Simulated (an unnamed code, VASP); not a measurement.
**PbO: VASP beside the unnamed code**

```
Pb O
1.0
     3.98796    0.00000    0.00000
     0.00000    3.98796    0.00000
     0.00000    0.00000    5.07534
Pb O
2 2
Cartesian
  1.9940 0.0000 1.1843
  0.0000 1.9940 3.8911
  0.0000 0.0000 0.0000
  1.9940 1.9940 0.0000
```

Alike in both runs: task single point; functional PBEsol; k mesh 8 × 8 × 6; occupations gaussian, width 0.02 eV; no spin polarisation.

|  | VASP | unnamed code |
| --- | --- | --- |
| version | VASP 6.6.1 | unnamed code |
| potentials or method | VASP PAW PBE potentials, release 64 (Pb_d, O) | scalar-relativistic, plane waves, PAW |
| plane-wave cutoff (eV) | 520 | 420 |
| valence electrons in the cell | 40 | 40 |

|  | VASP | unnamed code | unnamed code less VASP |
| --- | --- | --- | --- |
| gap on the k mesh at the Fermi level (eV) | 1.24 | 1.23 | -0.006 |
| least direct gap on the mesh (eV) | 2.20 | 2.21 | +0.016 |
| pressure (GPa) | 0.1 | 0.0 | -0.09 |
| rms of the force components (eV/Å) | 0.018 | 0.000 | -0.0175 |

VASP's potentials were made for PBE, not for PBEsol. Atom by atom the forces differ by 0.018 eV/Å (rms over components).

Neither program's run includes spin-orbit coupling.

How long it took:

|  | VASP | unnamed code |
| --- | --- | --- |
| wall time | not given | 8.2 s |
| run on | 1 core | 2 threads |
| processor | Intel Xeon Platinum 8488C (Sapphire Rapids) | Arm Neoverse V1 |
| launch command | `mpirun -np 1 vasp_std > vasp.out` | `dft run input.yaml --threads 2 --pin off --max-ram 5632MiB --backend cpu --events-out ev --progress --plain --runs-dir out` |

Each time is that of a single run on a host shared with other jobs, which can slow it. A run may also have computed things that aren't shown. The unnamed code was a development build. These times show the scale of the cost.
